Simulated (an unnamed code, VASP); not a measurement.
**One calculation of SnTe, two programs**

INCAR

```
PREC = Accurate
ENCUT = 600
EDIFF = 1E-6
ISMEAR = -1
SIGMA = 0.1
LREAL = F
LASPH = T
NELM = 80
ALGO = Normal
ISIF = 3
LWAVE = F
LCHARG = F
IBRION = 2
NSW = 60
EDIFFG = -0.005
```

KPOINTS

```
regular mesh
0
Gamma
  12 12 12
```

The input POSCAR:

```
SnTe
1.0
    0.0000000000      3.1072325060      3.1072325060
    3.1072325060      0.0000000000      3.1072325060
    3.1072325060      3.1072325060      0.0000000000
Sn Te
1 1
Direct
    0.0000000000      0.0000000000      0.0000000000
    0.2500000000      0.2500000000      0.2500000000
```

Input for the unnamed code:

```yaml
crystal:
  lattice:
    - [0.0, 3.107232506, 3.107232506]
    - [3.107232506, 0.0, 3.107232506]
    - [3.107232506, 3.107232506, 0.0]
  atoms:
    - { symbol: Sn, position: [0.0, 0.0, 0.0] }
    - { symbol: Te, position: [0.25, 0.25, 0.25] }
kpoints:
  mp_grid: { grid: [12, 12, 12] }
scf:
  occupations: { method: fermi_dirac, width: 0.1 }
hamiltonian:
  xc: lda
  pseudopotentials: { kind: paw }
output:
  forces: true
  stress: true
relax:
  f_tol: 0.005
  max_steps: 40
  cell: {}
```

Alike in both runs: task relaxation of cell and atoms; functional LDA; k mesh 12 × 12 × 12; occupations fermi-dirac, width 0.1 eV; no spin polarisation.

```csv
,VASP,unnamed code
version,VASP 6.6.1,unnamed code
potentials or method,"VASP PAW LDA potentials, release 64 (Sn_d, Te)","PAW with the unnamed code's default frozen-core files, scalar-relativistic"
plane-wave cutoff (eV),600,420
valence electrons in the cell,20,30
```

```csv
,VASP,unnamed code,unnamed code less VASP
relaxed volume (Å³/atom),42.89,42.76,-0.135
relaxed cell length with the largest relative difference (Å),4.950,4.945,-0.0052
```

LDA's correlation is that of Perdew and Zunger in VASP and of Perdew and Wang (1992) in the unnamed code. VASP's potentials hold 20 valence electrons a cell and the unnamed code's 30, so a difference there can come from the potentials and not from the codes.

Neither program's run includes spin-orbit coupling. Noted on VASP's run: the volume moved by over 15 %.

Time and hardware:

- unnamed code: 76 s of wall time on 1 thread of an Arm Neoverse V1, started by `dft run input.yaml --threads 1 --pin off --max-ram 2048MiB --backend cpu --events-out ev --progress --plain --runs-dir out`.

Each time is that of a single run on a host shared with other jobs, which can slow it. The unnamed code's time covers its whole relaxation, of 8 steps. The unnamed code was a development build.
